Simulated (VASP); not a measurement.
A run of VASP 6.6.1:

POSCAR

```
PbS
1.0
    0.0000000000      2.9872357349      2.9872357349
    2.9872357349      0.0000000000      2.9872357349
    2.9872357349      2.9872357349      0.0000000000
Pb S
1 1
Direct
    0.0000000000      0.0000000000      0.0000000000
    0.5000000000      0.5000000000      0.5000000000
```

File INCAR.step1:

```
ALGO     = Normal         # electronic algorithm
EDIFF    = 1E-5           # SCF threshold, eV
ENCUT    = 550            # plane-wave cutoff, eV
GGA      = PE             # functional
GGA_COMPAT= F            
ISMEAR   = 0              # smearing method
LASPH    = T              # aspherical terms in the spheres
LCHARG   = F              # write CHGCAR
LREAL    = F              # projectors in reciprocal space
LWAVE    = T              # write WAVECAR
NBANDS   = 17             # bands
NELM     = 120            # most SCF steps
PREC     = Accurate       # precision mode
SIGMA    = 0.01           # smearing width, eV
```

INCAR.step2

```
ALGO     = Normal         # electronic algorithm
EDIFF    = 1E-6           # SCF threshold, eV
ENCUT    = 550            # plane-wave cutoff, eV
GGA_COMPAT= F            
ISIF     = 2              # what is computed and relaxed
ISMEAR   = 0              # smearing method
ISTART   = 1            
LASPH    = T              # aspherical terms in the spheres
LCHARG   = F              # write CHGCAR
LMIXTAU  = T            
LREAL    = F              # projectors in reciprocal space
LWAVE    = F              # write WAVECAR
METAGGA  = R2SCAN         # meta-GGA
NBANDS   = 17             # bands
NELM     = 120            # most SCF steps
PREC     = Accurate       # precision mode
SIGMA    = 0.01           # smearing width, eV
```

Contents of KPOINTS:

```
k-points
0
Gamma
  6 6 6
```

Potentials or basis: VASP PAW PBE potentials, release 64 (Pb_d, S).

The run is started by

```console
$ cat potpaw_PBE.64/Pb_d/POTCAR potpaw_PBE.64/S/POTCAR > POTCAR
$ cp INCAR.step1 INCAR
$ mpirun -np 1 vasp_std > vasp.out
$ cp INCAR.step2 INCAR
$ mpirun -np 1 vasp_std > vasp.out
```

Hardware: 1 thread of Intel Xeon 8259CL (shared host).

Question: Estimate the wall time of this run.

Answer: Wall time 43 s on 1 thread of Intel Xeon 8259CL, with other jobs on the host, peak memory 0.19 GiB. Counts: k points 16.
